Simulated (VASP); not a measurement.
# Bi (R-3m) in VASP: notebook, part 2 of 2

VASP 6.6.1. Earlier steps stand in the parts before.

## Step 4: Single point, r2SCAN

This run uses another cell than the first one, of 36.47 Å³/atom.

Contents of POSCAR:

```
Bi
1.0
    2.2973389482      1.3263692602      3.9898217322
   -2.2973389482      1.3263692602      3.9898217322
    0.0000000000     -2.6527385203      3.9898217322
Bi
2
Direct
    0.7660000000      0.7660000000      0.7660000000
    0.2340000000      0.2340000000      0.2340000000
```

Contents of INCAR.step1:

```
ALGO = Normal
EDIFF = 1E-4
ENCUT = 520
GGA = PE
ISMEAR = -1
LASPH = True
LCHARG = False
LREAL = False
LWAVE = True
NBANDS = 22
NELM = 80
PREC = Accurate
SIGMA = 0.05
```

Contents of INCAR.step2:

```
ALGO = Normal
EDIFF = 1E-6
ENCUT = 520
ISIF = 2
ISMEAR = -1
ISTART = 1
LASPH = True
LCHARG = False
LMIXTAU = True
LREAL = False
LWAVE = False
METAGGA = R2SCAN
NBANDS = 22
NELM = 80
PREC = Accurate
SIGMA = 0.05
```

Contents of KPOINTS:

```
k-points
0
Gamma
  7 7 7
```

Potentials or basis: VASP PAW PBE potentials, release 64 (Bi_d).

Command:

```
$ cat potpaw_PBE.64/Bi_d/POTCAR > POTCAR
$ cp INCAR.step1 INCAR
$ mpirun -np 1 vasp_std > vasp.out
$ cp INCAR.step2 INCAR
$ mpirun -np 1 vasp_std > vasp.out
```

OUTCAR:

```text
EDIFF = 1E-6
   ENCUT = 520
   ISIF = 2
   ISMEAR = -1
   ISTART = 1
   LASPH = True
   LREAL = False
   METAGGA = R2SCAN
   NELM = 80
   PREC = Accurate

 ion  position               nearest neighbor table
   1  0.766  0.766  0.766-   2 3.10   2 3.10   2 3.10   2 3.56   2 3.56   2 3.56
   2  0.234  0.234  0.234-   1 3.10   1 3.10   1 3.10   1 3.56   1 3.56   1 3.56

  LATTYP: Found a trigonal (rhomboedric) cell.
 ALAT       =     4.7912106103
 COS(alpha) =     0.5401781303

  Lattice vectors:

 A1 = (   2.2973389482,   1.3263692602,   3.9898217322)
 A2 = (  -2.2973389482,   1.3263692602,   3.9898217322)
 A3 = (   0.0000000000,  -2.6527385203,   3.9898217322)

Analysis of symmetry for initial positions (statically):
=====================================================================
 Subroutine PRICEL returns:
 Original cell was already a primitive cell.

 Routine SETGRP: Setting up the symmetry group for a
 trigonal (rhombohedral) supercell.

 Subroutine GETGRP returns: Found 12 space group operations
 (whereof 12 operations were pure point group operations)
 out of a pool of 12 trial point group operations.

The static configuration has the point symmetry D_3d.

Analysis of symmetry for dynamics (positions and initial velocities):
=====================================================================
 Subroutine PRICEL returns:
 Original cell was already a primitive cell.

 Routine SETGRP: Setting up the symmetry group for a
 trigonal (rhombohedral) supercell.

 Subroutine GETGRP returns: Found 12 space group operations
 (whereof 12 operations were pure point group operations)
 out of a pool of 12 trial point group operations.

The dynamic configuration has the point symmetry D_3d.

 Subroutine INISYM returns: Found 12 space group operations
 (whereof 12 operations are pure point group operations),
 and found     1 'primitive' translations

----------------------------------------------------------------------------------------

                                     Primitive cell

  volume of cell :      72.9448

  direct lattice vectors                    reciprocal lattice vectors
     2.297338948  1.326369260  3.989821732     0.217643113  0.125656310  0.083545922
    -2.297338948  1.326369260  3.989821732    -0.217643113  0.125656310  0.083545922
     0.000000000 -2.652738520  3.989821732     0.000000000 -0.251312620  0.083545922

  length of vectors
     4.791210610  4.791210610  4.791210610     0.264835711  0.264835711  0.264835711

  position of ions in fractional coordinates (direct lattice)
     0.766000000  0.766000000  0.766000000
     0.234000000  0.234000000  0.234000000

  ion indices of the primitive-cell ions
   primitive index   ion index
                 1           1
                 2           2

----------------------------------------------------------------------------------------

 KPOINTS: k-points

Automatic generation of k-mesh.
 Grid dimensions read from file:
 generate k-points for:    7    7    7

 Generating k-lattice:

  Cartesian coordinates                     Fractional coordinates (reciprocal lattice)
     0.031091873  0.017950901  0.011935132     0.142857143  0.000000000 -0.000000000
    -0.031091873  0.017950901  0.011935132     0.000000000  0.142857143 -0.000000000
     0.000000000 -0.035901803  0.011935132    -0.000000000 -0.000000000  0.142857143

  Length of vectors
     0.037833673  0.037833673  0.037833673

  Shift w.r.t. Gamma in fractional coordinates (k-lattice)
     0.000000000  0.000000000  0.000000000

 Subroutine IBZKPT returns following result:
 ===========================================

 Found     44 irreducible k-points:

 Following reciprocal coordinates:
            Coordinates               Weight
  0.000000  0.000000  0.000000      1.000000
  0.142857  0.000000  0.000000      6.000000
  0.285714  0.000000  0.000000      6.000000
  0.428571  0.000000 -0.000000      6.000000
  0.142857  0.142857  0.000000      6.000000
  0.285714  0.142857  0.000000     12.000000
[... 16 lines left out ...]
  0.285714  0.285714  0.142857      6.000000
  0.428571  0.285714  0.142857     12.000000
 [... further k-points ...]
   k-points           NKPTS =     44   k-points in BZ     NKDIM =     44   number of bands    NBANDS=     22
   number of dos      NEDOS =    301   number of ions     NIONS =      2
   total plane-waves  NPLWV =  46656
   dimension x,y,z NGX =    36 NGY =   36 NGZ =   36
   dimension x,y,z NGXF=    72 NGYF=   72 NGZF=   72
   ions per type =               2
   NGX,Y,Z   is equivalent  to a cutoff of  12.49, 12.49, 12.49 a.u.
   NGXF,Y,Z  is equivalent  to a cutoff of  24.98, 24.98, 24.98 a.u.
 SYSTEM =  unknown system
   PREC   = accura    normal or accurate (medium, high low for compatibility)
   ISTART =      1    job   : 0-new  1-cont  2-samecut
   ICHARG =      0    charge: 1-file 2-atom 10-const
   ISPIN  =      1    spin polarized calculation?
   LNONCOLLINEAR =      F non collinear calculations
   LSORBIT =      F    spin-orbit coupling
   LASPH  =      T    aspherical Exc in radial PAW
   ENCUT  =  520.0 eV  38.22 Ry    6.18 a.u.   8.91  8.91  8.91*2*pi/ulx,y,z
   NELM   =     80;   NELMIN=  2; NELMDL=  0     # of ELM steps
   EDIFF  = 0.1E-05   stopping-criterion for ELM
   LREAL  =      F    real-space projection
   EDIFFG = 0.1E-04   stopping-criterion for IOM
   NSW    =      0    number of steps for IOM
   IBRION =     -1    ionic relax: 0-MD 1-quasi-New 2-CG
   NFREE  =      0    steps in history (QN), initial steepest desc. (CG)
   ISIF   =      2    stress and relaxation
   ISYM   =      2    0-nonsym 1-usesym 2-fastsym
   POTIM  = 0.5000    time-step for ionic-motion
   TEBEG  =    0.0;   TEEND  =   0.0 temperature during run
   PSTRESS=    0.0 pullay stress
   NELECT =      30.0000    total number of electrons
   NUPDOWN=      -1.0000    fix difference up-down
   EMIN   =  10.00;   EMAX   =-10.00  energy-range for DOS
   EFERMI =   0.00;   METHOD = LEGACY
   ISMEAR =    -1;   SIGMA  =   0.05  broadening in eV -4-tet -1-fermi 0-gaus
   EFERMI_NEDOS =   21; number of points for ismear=-14 and -15
   IALGO  =     38    algorithm
   IMIX   =      4    mixing-type and parameters
     AMIX     =   0.40;   BMIX     =  1.00
     AMIX_MAG =   1.60;   BMIX_MAG =  1.00
  volume/ion in A,a.u.               =      36.47       246.13
  Fermi-wavevector in a.u.,A,eV,Ry     =   1.217448  2.300644 20.166285  1.482180
  Thomas-Fermi vector in A             =   2.352768
   LORBIT       =      0    0 simple, 1 ext, 2 COOP (PROOUT), +10 PAW based schemes
   METAGGA = R2SCAN    functional components
   LHFCALC =     F    Hartree Fock is set to
   AEXX    =    0.0000 exact exchange contribution
   IVDW    =     0    specifies the selected vdW correction
   LEPSILON=     F    determine dielectric tensor
   LRPA    =     F    only Hartree local field effects (RPA)
 non-spin polarized calculation
  energy-cutoff  :      520.00
  volume of cell :       72.94
 maximum number of plane-waves:      1986
   NGX = 17   NGY = 17   NGZ = 17

 number of electron      29.9999999 magnetization

 Free energy of the ion-electron system (eV)
  ---------------------------------------------------
  ext. energy  EPLUGINS =         0.00000000
  ---------------------------------------------------
  free energy    TOTEN  =      -117.01413918 eV

  energy without entropy =     -117.01318239  energy(sigma->0) =     -117.01366079

 E-fermi :   5.8206     XC(G=0): -10.0229

 val. band max:        5.6788529478   @ k =   0.4286   0.2857   0.2857
 cond. band min:       5.9527130451   @ k =   0.4286   0.0000  -0.0000
 fundamental gap:      0.2738600973
 Fermi energy:         5.8206417259

 k-point     1 :       0.0000    0.0000    0.0000
  band No.  band energies     occupation
      1     -17.7461      2.00000
      2     -17.7461      2.00000
      3     -17.5966      2.00000
      4     -17.5966      2.00000
      5     -17.5779      2.00000
      6     -17.4143      2.00000
[... 14 lines left out ...]
     21      12.0330      0.00000
     22      12.4131      0.00000
[... 552 lines left out ...]
  band No.  band energies     occupation
      1     -17.7127      2.00000
      2     -17.6408      2.00000
      3     -17.5813      2.00000
      4     -17.5532      2.00000
      5     -17.5336      2.00000
      6     -17.4564      2.00000
[... 14 lines left out ...]
     21      14.4846      0.00000
     22      15.3252      0.00000

 [... further k-points ...]

------------------------ aborting loop because EDIFF is reached ----------------------------------------

  FORCE on cell =-STRESS in cart. coord.  units (eV):
  Direction    XX          YY          ZZ          XY          YZ          ZX
  --------------------------------------------------------------------------------------
  -------------------------------------------------------------------------------------
  Total       -0.4206441     -0.4206441     -0.1778726      0.0000000     -0.0000000      0.0000000
  in kB       -9.2391307     -9.2391307     -3.9068371      0.0000000     -0.0000000      0.0000000
  external PRESSURE =      -7.4616995 kB  Pullay stress =       0.0000000 kB

 VOLUME and BASIS-vectors are now :
 -----------------------------------------------------------------------------
  energy-cutoff  :      520.00
  volume of cell :       72.94
      direct lattice vectors                 reciprocal lattice vectors
     2.297338948  1.326369260  3.989821732     0.217643113  0.125656310  0.083545922
    -2.297338948  1.326369260  3.989821732    -0.217643113  0.125656310  0.083545922
     0.000000000 -2.652738520  3.989821732     0.000000000 -0.251312620  0.083545922

 POSITION                                       TOTAL-FORCE (eV/Angst)
 -----------------------------------------------------------------------------------
      0.00000      0.00000      9.16861         0.000000      0.000000      0.149386
      0.00000      0.00000      2.80085         0.000000     -0.000000     -0.149386
 -----------------------------------------------------------------------------------
    total drift:                               -0.000000      0.000000     -0.000000

  FREE ENERGIE OF THE ION-ELECTRON SYSTEM (eV)
  ---------------------------------------------------
  free  energy   TOTEN  =      -117.0141391842 eV

  energy  without entropy=     -117.0131823891  energy(sigma->0) =     -117.01366079
```

OUTCAR.step1:

```text
EDIFF = 1E-4
   ENCUT = 520
   GGA = PE
   ISMEAR = -1
   LASPH = True
[... 821 lines left out ...]
      0.00000      0.00000      9.16861         0.000000     -0.000000     -0.033333
      0.00000      0.00000      2.80085         0.000000      0.000000      0.033333
 -----------------------------------------------------------------------------------
    total drift:                               -0.000000      0.000000     -0.000000

  FREE ENERGIE OF THE ION-ELECTRON SYSTEM (eV)
  ---------------------------------------------------
  free  energy   TOTEN  =        -7.7944941347 eV

  energy  without entropy=       -7.7930085856  energy(sigma->0) =       -7.79375136
```

OSZICAR.step1:

```text
N       E                     dE             d eps       ncg     rms          rms(c)
DAV:   1     0.305695941692E+03    0.30570E+03   -0.16263E+04  1936   0.163E+03
DAV:   2     0.180609577644E+02   -0.28763E+03   -0.28077E+03  1972   0.433E+02
DAV:   3    -0.691035717745E+01   -0.24971E+02   -0.24745E+02  2338   0.142E+02
DAV:   4    -0.776535175409E+01   -0.85499E+00   -0.85467E+00  2498   0.290E+01
DAV:   5    -0.779561113939E+01   -0.30259E-01   -0.30259E-01  2686   0.496E+00    0.101E+00
DAV:   6    -0.779375654370E+01    0.18546E-02   -0.16712E-02  2686   0.138E+00    0.616E-01
DAV:   7    -0.779425881284E+01   -0.50227E-03   -0.11619E-02  2332   0.120E+00    0.110E-01
DAV:   8    -0.779447062477E+01   -0.21181E-03   -0.15233E-03  2296   0.417E-01    0.243E-02
DAV:   9    -0.779449413467E+01   -0.23510E-04   -0.47300E-05  1430   0.625E-02
   1 F= -.77944941E+01 E0= -.77937514E+01  d E =-.148555E-02
```

Run time: 3.4 min. Hardware: 1 thread of Intel Xeon 8259CL, shared host; peak memory 0.24 GiB.

What came out:

```yaml
Free_energy: -117.0141 eV
Pressure: -0.7 GPa
Largest_force: 0.149 eV/Å
```

Forces in eV/Å, atoms in the order of the input:
```
Bi   0.000  0.000  0.149
Bi   0.000  0.000 -0.149
```

Levels at points of the mesh, in eV from the Fermi level:
```tsv
k point	band 13	band 14	band 15	band 16	band 17	band 18
(0.00, 0.00, 0.00)	-1.52	-1.30	-1.30	2.56	3.03	3.03
```

Caveat: the PAW data sets were made with another functional, which shifts forces and pressure a little; spin-orbit coupling is left out, which moves the levels of the heavy elements.

## Step 5: Single point, r2SCAN

This run uses another cell than the first one, of 37.17 Å³/atom.

Contents of POSCAR:

```
Bi
1.0
    2.3119720748      1.3348176998      4.0152352947
   -2.3119720748      1.3348176998      4.0152352947
    0.0000000000     -2.6696353996      4.0152352947
Bi
2
Direct
    0.7660000000      0.7660000000      0.7660000000
    0.2340000000      0.2340000000      0.2340000000
```

Contents of INCAR.step1:

```
  PREC = Accurate
  ENCUT = 520
  ISMEAR = -1
  SIGMA = 0.05
  LREAL = False
  LASPH = True
  NELM = 100
  NBANDS = 22
  GGA = PE
  ALGO = Normal
  EDIFF = 1E-4
  LWAVE = True
  LCHARG = False
```

Contents of INCAR.step2:

```
  PREC = Accurate
  ENCUT = 520
  EDIFF = 1E-6
  ISMEAR = -1
  SIGMA = 0.05
  LREAL = False
  LASPH = True
  NELM = 100
  ALGO = Normal
  ISIF = 2
  LWAVE = False
  LCHARG = False
  METAGGA = R2SCAN
  LMIXTAU = True
  NBANDS = 22
  ISTART = 1
```

Contents of KPOINTS:

```
regular mesh
0
Gamma
  7 7 7
```

Command:

```
$ cat potpaw_PBE.64/Bi_d/POTCAR > POTCAR
$ cp INCAR.step1 INCAR
$ mpirun -np 1 vasp_std > vasp.out
$ cp INCAR.step2 INCAR
$ mpirun -np 1 vasp_std > vasp.out
```

Run time: 3.6 min. Hardware: 1 thread of Intel Xeon 8259CL, shared host; peak memory 0.24 GiB.

The run converged. Its results:

* Free energy: -117.0046 eV
* Pressure: -1.5 GPa
* Largest force: 0.229 eV/Å

Forces in eV/Å, atoms in the order of the input:
```
Bi   0.000  0.000  0.229
Bi   0.000  0.000 -0.229
```

Stress tensor (GPa, compression positive):
```
-1.77  0.00  0.00
 0.00 -1.77  0.00
 0.00  0.00 -1.10
```

Levels at points of the mesh, in eV from the Fermi level:
```tsv
k point	band 11	band 12	band 13	band 14	band 15	band 16	band 17	band 18	band 19	band 20
(0.00, 0.00, 0.00)	-13.30	-7.82	-1.48	-1.27	-1.27	2.54	2.99	2.99	6.10	6.21
```

Caveat: the PAW data sets were made with another functional, which shifts forces and pressure a little; spin-orbit coupling is left out, which moves the levels of the heavy elements.

## Step 6: Single point, HSE06

Contents of POSCAR:

```
Bi
1.0
    2.2675000000      1.3091417354      3.9380000000
   -2.2675000000      1.3091417354      3.9380000000
    0.0000000000     -2.6182834708      3.9380000000
Bi
2
Direct
    0.7660000000      0.7660000000      0.7660000000
    0.2340000000      0.2340000000      0.2340000000
```

Contents of INCAR.step1:

```
ALGO = Normal ; EDIFF = 1E-5
ENCUT = 520 ; GGA = PE
ISIF = 2 ; ISMEAR = -1
LASPH = True ; LREAL = False
LWAVE = True ; NBANDS = 22
NELM = 100 ; PREC = Accurate
SIGMA = 0.05
```

Contents of INCAR.step2:

```
ALGO = Normal ; EDIFF = 1E-6
ENCUT = 520 ; GGA = PE
HFSCREEN = 0.2079 ; ISIF = 2
ISMEAR = -1 ; ISTART = 1
LASPH = True ; LCHARG = True
LELF = True ; LHFCALC = True
LREAL = False ; LVHAR = True
LWAVE = False ; NBANDS = 22
NELM = 100 ; PREC = Accurate
PRECFOCK = Normal ; SIGMA = 0.05
```

Contents of KPOINTS:

```
k-points
0
Gamma
  4 4 4
```

Potentials or basis: VASP PAW PBE potentials, release 64 (Bi_d).

Command:

```
$ cat potpaw_PBE.64/Bi_d/POTCAR > POTCAR
$ cp INCAR.step1 INCAR
$ mpirun -np 1 vasp_std > vasp.out
$ cp INCAR.step2 INCAR
$ mpirun -np 1 vasp_std > vasp.out
```

Wall time 60 min (1 thread of Intel Xeon Platinum 8375C at 2.90GHz (Ice Lake), shared host); peak memory 0.32 GiB.

The run converged, but its numbers aren't listed here, since they failed a check.

Caveat: the k points lie up to 0.42 Å⁻¹ apart; the mesh shows a gap though the element is a metal; the PAW data sets were made with another functional, which shifts forces and pressure a little; spin-orbit coupling is left out, which moves the levels of the heavy elements.

## Step 7: Summary

| cell | pressure (GPa) | largest force (eV/Å) |
| --- | --- | --- |
| a = 4.729 Å, angles 57.3°, 2 atoms | 1.2 | 0.03 |
| a = 4.760 Å, angles 57.3°, 2 atoms | 0.1 | 0.06 |
| a = 4.791 Å, angles 57.3°, 2 atoms | -0.7 | 0.15 |
| a = 4.822 Å, angles 57.3°, 2 atoms | -1.5 | 0.23 |

Alike in all rows: task single point; level r2SCAN; potentials or basis VASP PAW PBE potentials, release 64 (Bi_d); no spin polarisation; k mesh 7 × 7 × 7; cutoff (eV) 520; smearing fermi-dirac 0.05 eV.

Caveats: the PAW data sets were made with another functional, which shifts forces and pressure a little; spin-orbit coupling is left out, which moves the levels of the heavy elements.

Total energies depend on the potentials used, so only differences within one code and one set of settings carry meaning.
